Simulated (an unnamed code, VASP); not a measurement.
# SiC in VASP and in the unnamed code

```
Si C
1.0
     5.01290    0.00000    0.00000
     0.00000    5.29552    0.00000
     0.00000    0.00000   21.64343
Si C
12 12
Direct
  0.98223 0.63582 0.33305
  0.48223 0.36418 0.33305
  0.00138 0.16582 0.39208
  0.50138 0.83418 0.39208
  0.99798 0.66587 0.46502
  0.49798 0.33413 0.46502
  0.99798 0.16587 0.53498
  0.49798 0.83413 0.53498
  0.00138 0.66582 0.60792
  0.50138 0.33418 0.60792
  0.98223 0.13582 0.66695
  0.48223 0.86418 0.66695
  0.63786 0.66338 0.32530
  0.13786 0.33662 0.32530
  0.62743 0.16359 0.39350
  0.12743 0.83641 0.39350
  0.62212 0.66787 0.46464
  0.12212 0.33213 0.46464
  0.62212 0.16787 0.53536
  0.12212 0.83213 0.53536
  0.62743 0.66359 0.60650
  0.12743 0.33641 0.60650
  0.63786 0.16338 0.67470
  0.13786 0.83662 0.67470
```

Alike in both runs: functional LDA; k mesh 4 × 4 × 1; occupations gaussian, width 0.03 eV; no spin polarisation.

The unnamed code relaxed the structure, and its values are those at the end. VASP's run is a single point on that final structure, the one shown.

```csv
,VASP,unnamed code
version,VASP 6.6.1,unnamed code
potentials or method,"VASP PAW LDA potentials, release 64 (Si, C)","scalar-relativistic, plane waves, PAW"
plane-wave cutoff (eV),520,420
valence electrons in the cell,96,96
```

The unnamed code gave:

* gap on the k mesh at the Fermi level (eV): 1.62
* least direct gap on the mesh (eV): 1.86
* rms of the force components (eV/Å): 0.006

Q: Estimate VASP's values.

A: gap on the k mesh at the Fermi level (eV): 1.61; least direct gap on the mesh (eV): 1.84; rms of the force components (eV/Å): 0.009.

The unnamed code warns that its potentials were made for another functional, while VASP's fit it. LDA's correlation is that of Perdew and Zunger in VASP and of Perdew and Wang (1992) in the unnamed code.

How long it took:

|  | VASP | unnamed code |
| --- | --- | --- |
| wall time | not given | 51 s |
| run on | 1 core | 4 threads |
| processor | virtual AMD Turin | Arm Neoverse V2 |
| launch command | `mpirun -np 1 vasp_std > vasp.out` | `dft run input.yaml --threads 4 --pin off --max-ram 12288MiB --backend cpu --events-out ev --progress --plain --runs-dir out` |

Each run was timed once on a shared host, so it is rough. The unnamed code's time covers its whole relaxation, of 5 steps. The unnamed code was a development build.
